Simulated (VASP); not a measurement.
Write the native input for VASP 6.6.1 that does the following.

```
Task                   : single point
Functional             : PBE
Potentials or basis    : VASP PAW PBE potentials, release 64 (Mo_sv, S)
Cutoff                 : 520 eV
k mesh                 : 18 × 18 × 18
Occupations            : gaussian, width 0.1 eV
Spin                   : no spin polarisation
Dipole correction      : no
Further INCAR settings : ALGO = Normal; EDIFF = 1e-07; NBANDS = 20
```

The structure of MoS2 lies in POSCAR:

```
MoS2
1.0
    1.5966360134      0.9218182321      6.7645352447
   -1.5966360134      0.9218182321      6.7645352447
    0.0000000000     -1.8436364643      6.7645352447
Mo S
1 2
Direct
    0.0000000000      0.0000000000      0.0000000000
    0.7446966847      0.7446966847      0.7446966847
    0.2553033153      0.2553033153      0.2553033153
```

One way to write it, as run:

INCAR

```
ALGO     = Normal         # electronic algorithm
EDIFF    = 1E-7           # SCF threshold, eV
ENCUT    = 520            # plane-wave cutoff, eV
GGA      = PE             # functional
ISIF     = 2              # what is computed and relaxed
ISMEAR   = 0              # smearing method
LASPH    = True           # aspherical terms in the spheres
LCHARG   = False          # write CHGCAR
LREAL    = False          # projectors in reciprocal space
LWAVE    = False          # write WAVECAR
NBANDS   = 20             # bands
NELM     = 60             # most SCF steps
PREC     = Accurate       # precision mode
SIGMA    = 0.1            # smearing width, eV
```

KPOINTS

```
k-points
0
Gamma
  18 18 18
```

Potentials or basis: VASP PAW PBE potentials, release 64 (Mo_sv, S).

Run with:

```console
$ cat potpaw_PBE.64/Mo_sv/POTCAR potpaw_PBE.64/S/POTCAR > POTCAR
$ mpirun -np 1 vasp_std > vasp.out
```

It gave:

* Pressure: -0.1 GPa
* Largest force: 0.008 eV/Å
* Band gap on the k mesh: zero (bands 13 and 14 overlap by 0.66 eV)

Run time: 68 min on 1 thread of Intel(R) Xeon(R) Platinum 8375C CPU @ 2.90GHz (Ice Lake), with other jobs on the host, peak memory 0.87 GiB.
